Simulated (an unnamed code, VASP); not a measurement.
VInC4N4: VASP beside the unnamed code

```
V In C N
1.0
     5.98654    0.00000    0.00000
     0.00000    5.98654    0.00000
     0.00000    0.00000    5.98654
V In C N
1 1 4 4
Direct
  0.00000 0.00000 0.00000
  0.50000 0.50000 0.50000
  0.18488 0.18488 0.18488
  0.18488 0.81512 0.81512
  0.81512 0.18488 0.81512
  0.81512 0.81512 0.18488
  0.29771 0.29771 0.29771
  0.29771 0.70229 0.70229
  0.70229 0.29771 0.70229
  0.70229 0.70229 0.29771
```

Alike in both runs: task single point; functional PBE; k mesh 4 × 4 × 4; occupations gaussian, width 0.1 eV; collinear spin.

|  | VASP | unnamed code |
| --- | --- | --- |
| version | VASP 6.6.1 | unnamed code |
| potentials or method | VASP PAW PBE potentials, release 64 (V_sv, In_d, C, N) | scalar-relativistic, plane waves, PAW |
| plane-wave cutoff (eV) | 520 | 420 |
| valence electrons in the cell | 62 | 62 |

|  | VASP | unnamed code | unnamed code less VASP |
| --- | --- | --- | --- |
| gap on the k mesh at the Fermi level (eV) | 0.26 | 0.26 | -0.001 |
| least direct gap on the mesh (eV) | 0.38 | 0.38 | 0.000 |
| pressure (GPa) | 4.3 | 3.9 | -0.38 |
| rms of the force components (eV/Å) | 1.051 | 0.881 | -0.1702 |
| net moment per atom (μB) | 0.00 | 0.00 | 0.000 |

Atom by atom the forces differ by 0.184 eV/Å (rms over components). The functional is the same, so the differences come from potentials, cutoffs and numerics. The unnamed code's warnings: seeded moment not kept.

Noted on VASP's run: the standard files for N, O and F lose accuracy on very short bonds.

Cost of the runs:

- unnamed code: 33 s of wall time on 1 thread of an Arm Neoverse V2, started by `dft run input.yaml --threads 1 --pin off --max-ram 2560MiB --backend cpu --events-out ev --progress --plain --runs-dir out`.

Each time is that of a single run on a host shared with other jobs, which can slow it. A run may also have computed things that aren't shown. The unnamed code was a development build. These times show the scale of the cost.
